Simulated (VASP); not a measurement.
## Ti2C: single point with LDA

The system is Ti2C.

```xyz
12
Lattice="0.0000 4.2375 4.2375 4.2375 0.0000 4.2375 4.2375 4.2375 0.0000" Properties=species:S:1:pos:R:3 pbc="T T T"
Ti    3.2260    5.2490    5.2490
Ti    3.2260    3.2260    3.2260
Ti    5.2490    5.2490    3.2260
Ti    5.3447    7.3678    5.3447
Ti    7.3678    7.3678    7.3678
Ti    7.3678    5.3447    5.3447
Ti    5.3447    5.3447    7.3678
Ti    5.2490    3.2260    5.2490
C     5.2969    5.2969    5.2969
C     5.2969    3.1781    3.1781
C     3.1781    3.1781    5.2969
C     3.1781    5.2969    3.1781
```

```json
{
 "Program": "VASP 6.6.1",
 "Task": "single point",
 "Functional": "LDA",
 "Potentials or basis": "VASP PAW LDA potentials, release 64 (Ti_sv, C)",
 "Cutoff": "600 eV",
 "k mesh": "8 × 8 × 8",
 "Occupations": "gaussian, width 0.1 eV",
 "Spin": "no spin polarisation"
}
```

```json
{
 "Pressure": "0.4 GPa",
 "Largest force": "0.047 eV/Å",
 "Band gap on the k mesh": "zero (bands 56 and 57 overlap by 0.51 eV)"
}
```

Forces in eV/Å, atoms in the order of the input:
```
Ti  -0.027  0.027  0.027
Ti  -0.027 -0.027 -0.027
Ti   0.027  0.027 -0.027
Ti  -0.027  0.027 -0.027
Ti   0.027  0.027  0.027
Ti   0.027 -0.027 -0.027
Ti  -0.027 -0.027  0.027
Ti   0.027 -0.027  0.027
C    0.000  0.000  0.000
C    0.000  0.000  0.000
C    0.000  0.000  0.000
C    0.000  0.000  0.000
```

Levels at points of the mesh, in eV from the Fermi level:
```tsv
k point	band 54	band 55	band 56	band 57	band 58	band 59
(0.00, 0.00, 0.00)	-0.63	-0.63	0.37	0.72	0.72	0.72
(0.50, 0.00, 0.00)	-0.75	-0.75	-0.29	0.32	0.80	0.80
(0.50, 0.50, 0.00)	-0.68	-0.50	-0.50	0.35	0.35	0.45
```

Run time: 17 min on 1 thread of Oxide Virtual Turin-like Processor, with other jobs on the host, peak memory 0.38 GiB.
